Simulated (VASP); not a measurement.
# Rh (Cmcm) in VASP: further runs, part 2 of 2

VASP 6.6.1. Earlier steps stand in the parts before.

## 4. Single point, PBEsol (atom 1 (Rh) moved by (-0.150, +0.000) A along y and z)

Contents of INCAR:

```
ALGO     = Fast           # electronic algorithm
EDIFF    = 1E-6           # SCF threshold, eV
ENCUT    = 520            # plane-wave cutoff, eV
GGA      = PS             # functional
ISIF     = 2              # what is computed and relaxed
ISMEAR   = 0              # smearing method
LASPH    = T              # aspherical terms in the spheres
LCHARG   = T              # write CHGCAR
LELF     = T              # ELF
LREAL    = F              # projectors in reciprocal space
LVHAR    = T            
LWAVE    = F              # write WAVECAR
NBANDS   = 22             # bands
NELM     = 100            # most SCF steps
PREC     = Accurate       # precision mode
SIGMA    = 0.15           # smearing width, eV
```

Contents of KPOINTS:

```
k-points
0
Gamma
  18 18 12
```

Contents of POSCAR:

```
Rh
1.0
    2.7309790422      0.0000000000      0.0000000000
   -1.3654895211      2.3650972278      0.0000000000
    0.0000000000      0.0000000000      4.4284890000
Rh
2
Direct
    0.6349554968      0.2699109936      0.7500000000
    0.3333333333      0.6666666667      0.2500000000
```

Potentials or basis: VASP PAW PBE potentials, release 64 (Rh_pv).

On the command line:

```bash
$ cat potpaw_PBE.64/Rh_pv/POTCAR > POTCAR
$ mpirun -np 1 vasp_std > vasp.out
```

OUTCAR:

```text
EDIFF = 1E-6
   ENCUT = 520
   GGA = PS
   ISIF = 2
   ISMEAR = 0
   LASPH = T
   LREAL = F
   NELM = 100
   PREC = Accurate

 ion  position               nearest neighbor table
   1  0.635  0.270  0.750-   2 2.63   2 2.63   2 2.77   2 2.77   2 2.77   2 2.77
   2  0.333  0.667  0.250-   1 2.63   1 2.63   1 2.77   1 2.77   1 2.77   1 2.77

  LATTYP: Found a hexagonal cell.
 ALAT       =     2.7309790422
 C/A-ratio  =     1.6215756077

  Lattice vectors:

 A1 = (   2.7309790422,   0.0000000000,   0.0000000000)
 A2 = (  -1.3654895211,   2.3650972278,   0.0000000000)
 A3 = (   0.0000000000,   0.0000000000,   4.4284890000)

Analysis of symmetry for initial positions (statically):
=====================================================================
 Subroutine PRICEL returns:
 Original cell was already a primitive cell.

 Routine SETGRP: Setting up the symmetry group for a
 hexagonal supercell.

 Subroutine GETGRP returns: Found  8 space group operations
 (whereof  2 operations were pure point group operations)
 out of a pool of 24 trial point group operations.

The static configuration has the point symmetry C_1h.
 The point group associated with its full space group is D_2h.

Analysis of symmetry for dynamics (positions and initial velocities):
=====================================================================
 Subroutine PRICEL returns:
 Original cell was already a primitive cell.

 Routine SETGRP: Setting up the symmetry group for a
 hexagonal supercell.

 Subroutine GETGRP returns: Found  8 space group operations
 (whereof  2 operations were pure point group operations)
 out of a pool of 24 trial point group operations.

The dynamic configuration has the point symmetry C_1h.
 The point group associated with its full space group is D_2h.

 Subroutine INISYM returns: Found  8 space group operations
 (whereof  2 operations are pure point group operations),
 and found     1 'primitive' translations

----------------------------------------------------------------------------------------

                                     Primitive cell

  volume of cell :      28.6037

  direct lattice vectors                    reciprocal lattice vectors
     2.730979042  0.000000000  0.000000000     0.366169049  0.211407799  0.000000000
    -1.365489521  2.365097228  0.000000000     0.000000000  0.422815599  0.000000000
     0.000000000  0.000000000  4.428489000     0.000000000  0.000000000  0.225810655

  length of vectors
     2.730979042  2.730979042  4.428489000     0.422815599  0.422815599  0.225810655

  position of ions in fractional coordinates (direct lattice)
     0.634955497  0.269910994  0.750000000
     0.333333333  0.666666667  0.250000000

  ion indices of the primitive-cell ions
   primitive index   ion index
                 1           1
                 2           2

----------------------------------------------------------------------------------------

 KPOINTS: k-points

Automatic generation of k-mesh.
 Grid dimensions read from file:
 generate k-points for:   18   18   12

 Generating k-lattice:

  Cartesian coordinates                     Fractional coordinates (reciprocal lattice)
     0.020342725  0.011744878  0.000000000     0.055555556  0.000000000  0.000000000
     0.000000000  0.023489755  0.000000000     0.000000000  0.055555556  0.000000000
     0.000000000  0.000000000  0.018817555     0.000000000  0.000000000  0.083333333

  Length of vectors
     0.023489755  0.023489755  0.018817555

  Shift w.r.t. Gamma in fractional coordinates (k-lattice)
     0.000000000  0.000000000  0.000000000

 Subroutine IBZKPT returns following result:
 ===========================================

 Found    637 irreducible k-points:

 Following reciprocal coordinates:
            Coordinates               Weight
  0.000000  0.000000  0.000000      1.000000
  0.055556  0.000000  0.000000      4.000000
  0.000000  0.055556  0.000000      2.000000
  0.111111  0.000000  0.000000      4.000000
  0.000000  0.111111  0.000000      2.000000
  0.166667  0.000000  0.000000      4.000000
[... 16 lines left out ...]
 -0.055556  0.166667  0.000000      4.000000
 -0.166667  0.111111  0.000000      4.000000
 [... further k-points ...]
   k-points           NKPTS =    637   k-points in BZ     NKDIM =    637   number of bands    NBANDS=     22
   number of dos      NEDOS =    301   number of ions     NIONS =      2
   total plane-waves  NPLWV =  14400
   dimension x,y,z NGX =    20 NGY =   20 NGZ =   36
   dimension x,y,z NGXF=    40 NGYF=   40 NGZF=   72
   ions per type =               2
   NGX,Y,Z   is equivalent  to a cutoff of  12.17, 12.17, 13.51 a.u.
   NGXF,Y,Z  is equivalent  to a cutoff of  24.35, 24.35, 27.03 a.u.
 SYSTEM =  unknown system
   PREC   = accura    normal or accurate (medium, high low for compatibility)
   ISTART =      0    job   : 0-new  1-cont  2-samecut
   ICHARG =      2    charge: 1-file 2-atom 10-const
   ISPIN  =      1    spin polarized calculation?
   LNONCOLLINEAR =      F non collinear calculations
   LSORBIT =      F    spin-orbit coupling
   LASPH  =      T    aspherical Exc in radial PAW
   ENCUT  =  520.0 eV  38.22 Ry    6.18 a.u.   5.08  5.08  8.23*2*pi/ulx,y,z
   NELM   =    100;   NELMIN=  2; NELMDL= -5     # of ELM steps
   EDIFF  = 0.1E-05   stopping-criterion for ELM
   LREAL  =      F    real-space projection
[... 7 lines left out ...]
   TEBEG  =    0.0;   TEEND  =   0.0 temperature during run
   PSTRESS=    0.0 pullay stress
   NELECT =      30.0000    total number of electrons
   NUPDOWN=      -1.0000    fix difference up-down
   EMIN   =  10.00;   EMAX   =-10.00  energy-range for DOS
   EFERMI =   0.00;   METHOD = LEGACY
   ISMEAR =     0;   SIGMA  =   0.15  broadening in eV -4-tet -1-fermi 0-gaus
   EFERMI_NEDOS =   21; number of points for ismear=-14 and -15
   IALGO  =     68    algorithm
   IMIX   =      4    mixing-type and parameters
     AMIX     =   0.40;   BMIX     =  1.00
     AMIX_MAG =   1.60;   BMIX_MAG =  1.00
  volume/ion in A,a.u.               =      14.30        96.51
  Fermi-wavevector in a.u.,A,eV,Ry     =   1.663314  3.143208 37.642066  2.766614
  Thomas-Fermi vector in A             =   2.750053
   LORBIT       =      0    0 simple, 1 ext, 2 COOP (PROOUT), +10 PAW based schemes
   GGA     = PS    functional components
   LHFCALC =     F    Hartree Fock is set to
   AEXX    =    0.0000 exact exchange contribution
   IVDW    =     0    specifies the selected vdW correction
   LEPSILON=     F    determine dielectric tensor
   LRPA    =     F    only Hartree local field effects (RPA)
 non-spin polarized calculation
 RMM-DIIS sequential band-by-band and
 Gauss-broadening in eV      SIGMA  =   0.15
  energy-cutoff  :      520.00
  volume of cell :       28.60
 maximum number of plane-waves:       785
   NGX = 11   NGY = 11   NGZ = 17

 number of electron      30.0000008 magnetization

 Free energy of the ion-electron system (eV)
  ---------------------------------------------------
  ext. energy  EPLUGINS =         0.00000000
  ---------------------------------------------------
  free energy    TOTEN  =       -16.10312961 eV

  energy without entropy =      -16.06173016  energy(sigma->0) =      -16.08242989

 E-fermi :  11.1289     XC(G=0): -13.9620

 val. band max:       11.1277028741   @ k =  -0.1667  -0.4444   0.0833
 cond. band min:      11.1300109080   @ k =   0.4444   0.3889   0.1667
 fundamental gap:      0.0023080339
 Fermi energy:        11.1288759377

 k-point     1 :       0.0000    0.0000    0.0000
  band No.  band energies     occupation
      1     -35.8822      2.00000
      2     -35.3191      2.00000
      3     -35.2524      2.00000
      4     -35.2106      2.00000
      5     -35.1961      2.00000
      6     -35.1947      2.00000
[... 14 lines left out ...]
     21      29.1097      0.00000
     22      29.5489      0.00000

 k-point     2 :       0.0556    0.0000    0.0000
  band No.  band energies     occupation
      1     -35.8764      2.00000
      2     -35.3260      2.00000
      3     -35.2650      2.00000
      4     -35.2128      2.00000
      5     -35.2103      2.00000
      6     -35.1976      2.00000
[... 14 lines left out ...]
     21      29.2213      0.00000
     22      29.5877      0.00000
[... 523 lines left out ...]
     21      29.2264      0.00000
     22      29.9410      0.00000

 k-point    24 :      -0.1667    0.1111    0.0000
  band No.  band energies     occupation
      1     -35.8446      2.00000
      2     -35.3634      2.00000
      3     -35.3340      2.00000
      4     -35.2895      2.00000
      5     -35.2235      2.00000
      6     -35.2146      2.00000
[... 14 lines left out ...]
     21      28.7974      0.00000
     22      29.7196      0.00000

 [... further k-points ...]

------------------------ aborting loop because EDIFF is reached ----------------------------------------

  FORCE on cell =-STRESS in cart. coord.  units (eV):
  Direction    XX          YY          ZZ          XY          YZ          ZX
  --------------------------------------------------------------------------------------
  -------------------------------------------------------------------------------------
  Total       -2.5417906     -2.0020672     -2.3446104     -0.0000000     -0.0000000      0.0000000
  in kB     -142.3729276   -112.1414848   -131.3283042     -0.0000000     -0.0000000      0.0000000
  external PRESSURE =    -128.6142389 kB  Pullay stress =       0.0000000 kB

 VOLUME and BASIS-vectors are now :
 -----------------------------------------------------------------------------
  energy-cutoff  :      520.00
  volume of cell :       28.60
      direct lattice vectors                 reciprocal lattice vectors
     2.730979042  0.000000000  0.000000000     0.366169049  0.211407799  0.000000000
    -1.365489521  2.365097228  0.000000000     0.000000000  0.422815599  0.000000000
     0.000000000  0.000000000  4.428489000     0.000000000  0.000000000  0.225810655

 POSITION                                       TOTAL-FORCE (eV/Angst)
 -----------------------------------------------------------------------------------
      1.36549      0.63837      3.32137         0.000000      0.573659      0.000000
     -0.00000      1.57673      1.10712        -0.000000     -0.573659      0.000000
 -----------------------------------------------------------------------------------
    total drift:                               -0.000000      0.000004      0.000000

  FREE ENERGIE OF THE ION-ELECTRON SYSTEM (eV)
  ---------------------------------------------------
  free  energy   TOTEN  =       -16.1031296114 eV

  energy  without entropy=      -16.0617301596  energy(sigma->0) =      -16.08242989
```

Run time: 3.7 min. Hardware: 1 thread of AMD EPYC 7R13 (Zen 3), shared host; peak memory 0.35 GiB.

What came out:

```yaml
Free_energy: -16.1031 eV
Pressure: -12.9 GPa
Largest_force: 0.574 eV/Å
Band_gap_on_the_k_mesh: zero (bands 15 and 16 overlap by 2.46 eV)
```

Forces in eV/Å, atoms in the order of the input:
```
Rh   0.000  0.574  0.000
Rh   0.000 -0.574  0.000
```

Stress tensor (GPa, compression positive):
```
-14.24   0.00   0.00
  0.00 -11.21   0.00
  0.00   0.00 -13.13
```

Caveat: the cell differs from its parent crystal (atom 1 (Rh) moved by (-0.150, +0.000) A along y and z); the cell stands under tension; the PAW data sets were made with another functional, which shifts forces and pressure a little.

## 5. The runs side by side

| cell | gap on the mesh (eV) | pressure (GPa) | largest force (eV/Å) |
| --- | --- | --- | --- |
| as given, atomic positions A | none | -10.6 | 1.09 |
| as given, atomic positions B | none | -11.6 | 0.82 |
| as given, atomic positions C | none | -12.9 | 0.57 |

Alike in all rows: task single point; level PBEsol; potentials or basis VASP PAW PBE potentials, release 64 (Rh_pv); no spin polarisation; k mesh 18 × 18 × 12; cutoff (eV) 520; smearing gaussian 0.15 eV.

Caveats: the PAW data sets were made with another functional, which shifts forces and pressure a little; the stress differs along the axes, from -15 to -8 GPa (at least some runs); the stress differs along the axes, from -14 to -9 GPa (at least some runs); the cell stands under tension (at least some runs).

Total energies depend on the potentials used, so only differences within one code and one set of settings carry meaning.
